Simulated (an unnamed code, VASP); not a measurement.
## Fe: VASP beside the unnamed code

```
Fe
1.0
     2.79150    0.00000    0.00000
     0.00000    2.79150    0.00000
     0.00000    0.00000    2.79150
Fe
2
Direct
  0.00000 0.00000 0.00000
  0.50000 0.50000 0.50000
```

Alike in both runs: task single point; functional PBE; k mesh 18 × 18 × 18; occupations fermi-dirac, width 0.05 eV; collinear spin.

```csv
,VASP,unnamed code
version,VASP 6.6.1,unnamed code
potentials or method,"VASP PAW PBE potentials, release 64 (Fe)","plane waves (420 eV) with PAW, scalar-relativistic"
plane-wave cutoff (eV),600,420
valence electrons in the cell,16,32
```

VASP gave:

- net moment per atom (μB): 0.00
- size of the moment on the site where the two differ most (μB): 1.26

**Question.** Which values does the unnamed code return?

**Answer.** net moment per atom (μB): 2.10; size of the moment on the site where the two differ most (μB): 2.14.

The net moments are unlike, so the other rows may belong to different states. Site moments also hang on the region over which each program counts them. VASP's potentials hold 16 valence electrons a cell and the unnamed code's 32, so a difference there can come from the potentials and not from the codes. The unnamed code's warnings: look outside group, seeded moment not kept, stability check not made.
